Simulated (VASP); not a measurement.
# RuBrCl4 (F-43m) in VASP: single point with PBE

Aim: the single point of RuBrCl4 with PBE.

Program: VASP 6.6.1. These are calculated values, not measurements. Logs are shortened: lines on timing, memory, paths and dates and some standing lists are left out, and cuts for length are marked.

## (1) The cell of the first run

The structure is cubic, space group F-43m (No. 216). Conventional cell: a = 8.134 Å, b = 8.134 Å, c = 8.134 Å, α = 90.00°, β = 90.00°, γ = 90.00°. Ru (site symmetry -43m) has 12 Cl at 3.37 Å and 4 Br at 3.52 Å within 4.4 Å. Within 4.4 Å of Br (site symmetry -43m) lie 12 Cl at 3.37 Å and 4 Ru at 3.52 Å. Cl (site symmetry 3m) has 6 Cl at 2.87 to 2.89 Å and 3 Ru at 3.37 Å and 3 Br at 3.37 Å within 3.8 Å.

The cell was generated, and may not be a known phase.

## (2) Single point, PBE, collinear spin

Input file INCAR:

```
PREC = Accurate
ENCUT = 520
EDIFF = 1E-7
ISMEAR = 0
SIGMA = 0.1
LREAL = False
LASPH = True
NELM = 150
ALGO = Normal
ISIF = 2
LWAVE = False
LCHARG = False
ISPIN = 2
MAGMOM = 3.73 0.56 -0.27 -0.27 -0.27 -0.27
LORBIT = 11
LMAXMIX = 4
GGA = PE
NBANDS = 38
```

Input file KPOINTS:

```
regular mesh
0
Gamma
  8 8 8
```

Input file POSCAR:

```
RuBrCl4
1.0
    0.0000000000      4.0671518600      4.0671518600
    4.0671518600      0.0000000000      4.0671518600
    4.0671518600      4.0671518600      0.0000000000
Ru Br Cl
1 1 4
Direct
    0.0000000000      0.0000000000      0.0000000000
    0.7500000000      0.7500000000      0.7500000000
    0.8762494251      0.3745835250      0.3745835250
    0.3745835250      0.3745835250      0.3745835250
    0.3745835250      0.8762494251      0.3745835250
    0.3745835250      0.3745835250      0.8762494251
```

Potentials or basis: VASP PAW PBE potentials, release 64 (Ru_pv, Br, Cl).

Launch:

```console
> cat potpaw_PBE.64/Ru_pv/POTCAR potpaw_PBE.64/Br/POTCAR potpaw_PBE.64/Cl/POTCAR > POTCAR
> mpirun -np 1 vasp_std > vasp.out
```

OUTCAR:

```text
PREC = Accurate
   ENCUT = 520
   EDIFF = 1E-7
   ISMEAR = 0
   LREAL = False
   LASPH = True
   NELM = 150
   ISIF = 2
   ISPIN = 2
   LORBIT = 11
   GGA = PE

 ion  position               nearest neighbor table
   1  0.000  0.000  0.000-
   2  0.750  0.750  0.750-
   3  0.876  0.375  0.375-
   4  0.375  0.375  0.375-
   5  0.375  0.876  0.375-
   6  0.375  0.375  0.876-

  LATTYP: Found a face centered cubic cell.
 ALAT       =     8.1343037200

  Lattice vectors:

 A1 = (   0.0000000000,   4.0671518600,   4.0671518600)
 A2 = (   4.0671518600,   0.0000000000,   4.0671518600)
 A3 = (   4.0671518600,   4.0671518600,   0.0000000000)

Analysis of symmetry for initial positions (statically):
=====================================================================
 Subroutine PRICEL returns:
 Original cell was already a primitive cell.

 Routine SETGRP: Setting up the symmetry group for a
 face centered cubic supercell.

 Subroutine GETGRP returns: Found 24 space group operations
 (whereof 24 operations were pure point group operations)
 out of a pool of 48 trial point group operations.

The static configuration has the point symmetry T_d .

Analysis of symmetry for dynamics (positions and initial velocities):
=====================================================================
 Subroutine PRICEL returns:
 Original cell was already a primitive cell.

 Routine SETGRP: Setting up the symmetry group for a
 face centered cubic supercell.

 Subroutine GETGRP returns: Found 24 space group operations
 (whereof 24 operations were pure point group operations)
 out of a pool of 48 trial point group operations.

The dynamic configuration has the point symmetry T_d .

Analysis of structural, dynamic, and magnetic symmetry:
=====================================================================
 Subroutine PRICEL returns:
 Original cell was already a primitive cell.

 Routine SETGRP: Setting up the symmetry group for a
 face centered cubic supercell.

 Subroutine GETGRP returns: Found 24 space group operations
 (whereof 24 operations were pure point group operations)
 out of a pool of 48 trial point group operations.

The overall configuration has the point symmetry T_d .

 Subroutine INISYM returns: Found 24 space group operations
 (whereof 24 operations are pure point group operations),
 and found     1 'primitive' translations

----------------------------------------------------------------------------------------

[... 136 lines left out ...]
 NGX is ok and might be reduce to    48

 number of electron      48.9999995 magnetization       3.2543326

 Free energy of the ion-electron system (eV)
  ---------------------------------------------------
  ext. energy  EPLUGINS =         0.00000000
  ---------------------------------------------------
  free energy    TOTEN  =       -11.76732192 eV

  energy without entropy =      -11.73304141  energy(sigma->0) =      -11.75018167

 E-fermi :   2.9418     XC(G=0):  -9.6977

 val. band max:        2.9409114496   @ k =  -0.3750   0.3750   0.0000
 cond. band min:       2.9425583466   @ k =  -0.2500   0.5000   0.2500
 fundamental gap:      0.0016468970
 Fermi energy:         2.9417927718

 spin component 1

 k-point     1 :       0.0000    0.0000    0.0000
  band No.  band energies     occupation
      1     -41.2195      1.00000
      2     -41.2195      1.00000
      3     -41.2195      1.00000
      4     -12.7862      1.00000
      5     -10.6817      1.00000
      6     -10.6817      1.00000
[... 925 lines left out ...]
     35      12.8557      0.00000
     36      13.1352      0.00000

 [... further k-points ...]

 spin component 2

 k-point     1 :       0.0000    0.0000    0.0000
  band No.  band energies     occupation
      1     -38.7650      1.00000
      2     -38.7650      1.00000
      3     -38.7650      1.00000
      4     -12.9211      1.00000
      5     -10.8358      1.00000
      6     -10.8358      1.00000
[... 925 lines left out ...]
     35      13.2837      0.00000
     36      13.8006      0.00000

 [... further k-points ...]

 [bands above 36 left out]

------------------------ aborting loop because EDIFF is reached ----------------------------------------

  FORCE on cell =-STRESS in cart. coord.  units (eV):
  Direction    XX          YY          ZZ          XY          YZ          ZX
  --------------------------------------------------------------------------------------
  -------------------------------------------------------------------------------------
  Total       -0.0274054     -0.0274054     -0.0274054      0.0000000      0.0000000      0.0000000
  in kB       -0.3263220     -0.3263220     -0.3263220      0.0000000      0.0000000      0.0000000
  external PRESSURE =      -0.3263220 kB  Pullay stress =       0.0000000 kB

 VOLUME and BASIS-vectors are now :
 -----------------------------------------------------------------------------
  energy-cutoff  :      520.00
  volume of cell :      134.56
      direct lattice vectors                 reciprocal lattice vectors
     0.000000000  4.067151860  4.067151860    -0.122936152  0.122936152  0.122936152
     4.067151860  0.000000000  4.067151860     0.122936152 -0.122936152  0.122936152
     4.067151860  4.067151860  0.000000000     0.122936152  0.122936152 -0.122936152

 POSITION                                       TOTAL-FORCE (eV/Angst)
 -----------------------------------------------------------------------------------
      0.00000      0.00000      0.00000         0.000000      0.000000      0.000000
      6.10073      6.10073      6.10073         0.000000      0.000000      0.000000
      3.04698      5.08733      5.08733        -0.014768      0.014768      0.014768
      3.04698      3.04698      3.04698        -0.014768     -0.014768     -0.014768
      5.08733      3.04698      5.08733         0.014768     -0.014768      0.014768
      5.08733      5.08733      3.04698         0.014768      0.014768     -0.014768
 -----------------------------------------------------------------------------------
    total drift:                               -0.000001     -0.000001     -0.000001

  FREE ENERGIE OF THE ION-ELECTRON SYSTEM (eV)
  ---------------------------------------------------
  free  energy   TOTEN  =       -11.7673219231 eV

  energy  without entropy=      -11.7330414111  energy(sigma->0) =      -11.75018167

 total charge

# of ion       s       p       d       tot
------------------------------------------
    1        0.097   6.004   5.773  11.874
    2        1.631   3.106   0.011   4.747
    3        1.639   3.323   0.000   4.962
    4        1.639   3.323   0.000   4.962
    5        1.639   3.323   0.000   4.962
    6        1.639   3.323   0.000   4.962
--------------------------------------------------
tot          8.284  22.402   5.784  36.470

 magnetization (x)

# of ion       s       p       d       tot
------------------------------------------
    1        0.019   0.010   3.163   3.192
    2        0.013   0.291   0.000   0.304
    3       -0.002  -0.111   0.000  -0.113
    4       -0.002  -0.111   0.000  -0.113
    5       -0.002  -0.111   0.000  -0.113
    6       -0.002  -0.111   0.000  -0.113
--------------------------------------------------
tot          0.024  -0.144   3.163   3.043
```

OSZICAR:

```text
N       E                     dE             d eps       ncg     rms          rms(c)
DAV:   1     0.340591785524E+03    0.34059E+03   -0.23689E+04  4864   0.115E+03
DAV:   2     0.831220209385E+01   -0.33228E+03   -0.30865E+03  5304   0.261E+02
[... 18 lines left out ...]
DAV:  21    -0.117673141415E+02   -0.64588E-05   -0.10288E-04  4906   0.423E-02    0.444E-02
DAV:  22    -0.117673183417E+02   -0.42002E-05   -0.71546E-06  5056   0.174E-02    0.211E-02
DAV:  23    -0.117673195406E+02   -0.11989E-05   -0.21456E-06  5068   0.656E-03    0.142E-02
DAV:  24    -0.117673218193E+02   -0.22787E-05   -0.26221E-05  4954   0.212E-02    0.882E-03
DAV:  25    -0.117673219930E+02   -0.17371E-06   -0.24137E-05  5038   0.202E-02    0.495E-03
DAV:  26    -0.117673219231E+02    0.69901E-07   -0.95222E-07  5168   0.551E-03
   1 F= -.11767322E+02 E0= -.11750182E+02  d E =-.342805E-01  mag=     3.2545
```

stdout:

```text
POSCAR found type information on POSCAR RuBrCl
 POSCAR found :  3 types and       6 ions
 scaLAPACK will be used
 LDA part: xc-table for (Slater+PW92), standard interpolation
 POSCAR, INCAR and KPOINTS ok, starting setup
 FFT: planning ... GRIDC
 FFT: planning ... GRID_SOFT
 FFT: planning ... GRID
 WAVECAR not read
 entering main loop
```

Run time: 8.8 min. Hardware: 1 thread of Intel Xeon Platinum 8259CL at 2.50GHz (Skylake/Cascade Lake), shared host; peak memory 0.54 GiB.

What came out:

```
Free energy                                           : -11.7673 eV
Pressure                                              : 0.0 GPa
Largest force                                         : 0.026 eV/Å
Net moment                                            : 3.25 μB per cell
Site moments                                          : Ru +3.19; Br +0.30; Cl -0.11 μB
Valence electrons inside the program's atomic spheres : Ru 11.87; Br 4.75; Cl 4.96
```

Forces on the atoms (eV/Å):
```
Ru   0.000  0.000  0.000
Br   0.000  0.000  0.000
Cl  -0.015  0.015  0.015
Cl  -0.015 -0.015 -0.015
Cl   0.015 -0.015  0.015
Cl   0.015  0.015 -0.015
```

Levels at points of the mesh, in eV from the Fermi level:
Spin up:
```csv
k point,band 22,band 23,band 24,band 25,band 26,band 27,band 28,band 29,band 30,band 31
"(0.00, 0.00, 0.00)",-1.21,-0.25,-0.25,-0.25,0.69,0.69,0.69,0.94,6.35,6.35
"(0.50, 0.00, 0.00)",-1.58,-1.44,-0.50,-0.50,-0.24,0.60,0.60,2.14,6.24,6.86
"(0.50, 0.50, 0.00)",-1.78,-1.16,-0.77,-0.41,-0.41,0.38,0.38,2.56,6.13,6.60
```
Spin down:
| k point | band 20 | band 21 | band 22 | band 23 | band 24 | band 25 | band 26 | band 27 |
| --- | --- | --- | --- | --- | --- | --- | --- | --- |
| (0.00, 0.00, 0.00) | -0.27 | 0.23 | 0.23 | 0.31 | 0.31 | 0.31 | 0.37 | 0.37 |
| (0.50, 0.00, 0.00) | -0.54 | -0.25 | -0.16 | -0.16 | -0.03 | 0.24 | 0.24 | 0.68 |
| (0.50, 0.50, 0.00) | -0.79 | -0.79 | 0.03 | 0.03 | 0.06 | 0.09 | 0.31 | 0.59 |
